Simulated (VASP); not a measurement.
A run of VASP 6.6.1 is set up as follows.

File POSCAR:

```
SnSe
1.0
   11.5232750842      0.0000000000      0.0000000000
    0.0000000000      4.1133302617      0.0000000000
    0.0000000000      0.0000000000      4.5983493329
Sn Se
4 4
Direct
    0.1179098828      0.2500000000      0.1177042436
    0.3820901172      0.7500000000      0.6177042436
    0.6179098828      0.2500000000      0.3822957564
    0.8820901172      0.7500000000      0.8822957564
    0.3534145608      0.2500000000      0.0134790041
    0.1465854392      0.7500000000      0.5134790041
    0.8534145608      0.2500000000      0.4865209959
    0.6465854392      0.7500000000      0.9865209959
```

The input INCAR.step1:

```
SYSTEM = SnSe
PREC     = Accurate       ! precision mode
ENCUT    = 520            ! plane-wave cutoff, eV
ISMEAR   = 0              ! smearing method
SIGMA    = 0.05           ! smearing width, eV
LREAL    = .FALSE.        ! projectors in reciprocal space
LASPH    = .TRUE.         ! aspherical terms in the spheres
NELM     = 60             ! most SCF steps
NBANDS   = 50             ! bands
GGA      = PE             ! functional
ALGO     = Normal         ! electronic algorithm
EDIFF    = 1E-4           ! SCF threshold, eV
LWAVE    = .TRUE.         ! write WAVECAR
LCHARG   = .FALSE.        ! write CHGCAR
KPAR     = 4
```

The input INCAR.step2:

```
SYSTEM = SnSe
PREC     = Accurate       ! precision mode
ENCUT    = 520            ! plane-wave cutoff, eV
EDIFF    = 1E-8           ! SCF threshold, eV
ISMEAR   = 0              ! smearing method
SIGMA    = 0.05           ! smearing width, eV
LREAL    = .FALSE.        ! projectors in reciprocal space
LASPH    = .TRUE.         ! aspherical terms in the spheres
NELM     = 60             ! most SCF steps
ALGO     = Normal         ! electronic algorithm
ISIF     = 2              ! what is computed and relaxed
LWAVE    = .FALSE.        ! write WAVECAR
LCHARG   = .FALSE.        ! write CHGCAR
METAGGA  = R2SCAN         ! meta-GGA
LMIXTAU  = .TRUE.       
IVDW     = 12             ! dispersion correction
VDW_S6   = 1.0          
VDW_S8   = 0.78981345   
VDW_A1   = 0.49484001   
VDW_A2   = 5.73083694   
LEFG     = .TRUE.       
NBANDS   = 50             ! bands
ISTART   = 1            
KPAR     = 4
```

Contents of KPOINTS:

```
Automatic mesh
0
G
  4 8 6
  0 0 0
```

Potentials or basis: VASP PAW PBE potentials, release 64 (Sn_d, Se).

Run with:

```sh
$ cat potpaw_PBE.64/Sn_d/POTCAR potpaw_PBE.64/Se/POTCAR > POTCAR
$ cp INCAR.step1 INCAR
$ mpirun -np 4 vasp_std > vasp.out
$ cp INCAR.step2 INCAR
$ mpirun -np 4 vasp_std > vasp.out
```

Question: Estimate the dispersion energy per atom.

Answer: -0.166 eV.

Question: Predict the largest force.

Answer: 0.019 eV/Å.

Question: Predict the pressure.

Answer: 0.0 GPa.

Electric field gradients, principal values (V/Å²):
```
atom   least  middle  greatest (by size)
1 Sn  36.849  75.814            -112.663
2 Sn  36.849  75.814            -112.663
3 Sn  36.849  75.814            -112.663
4 Sn  36.849  75.814            -112.663
5 Se  35.883  37.457             -73.340
6 Se  35.883  37.457             -73.340
7 Se  35.883  37.457             -73.340
8 Se  35.883  37.457             -73.340
```

Caveat: without QUAD_EFG the Cq values of the log hold for a quadrupole moment of 1 mb, not for the nuclei; the PAW data sets were made with another functional, which shifts forces and pressure a little; spin-orbit coupling is left out, which moves the levels of the heavy elements.

**What was measured.**

“Linear dichroism of the optical properties of SnS and SnSe van der Waals crystals”, 2024, arxiv:2409.17412 reports, for a bulk crystal of SnSe at 300 K: band gap 0.89 eV (indirect).

Against the measured gap of SnSe, 0.89 eV (indirect; 300 K; “Linear dichroism of the optical properties of SnS and SnSe van der Waals crystals”, 2024, arxiv:2409.17412), the calculated 0.99 eV is off by +0.10 eV. 2 values of this kind are on record (0.89 to 0.99 eV); this one was drawn at random. Spin-orbit coupling on Se, Sn is left out. The value is that of r2SCAN+D3(BJ) on a finite k mesh, which can miss the band edges, without temperature or zero-point motion.

Run time: the VASP run behind this (8 atoms in its input) needed 19 min on 4 MPI ranks of virtual AMD Turin. The host was shared with other jobs, which can slow a run.
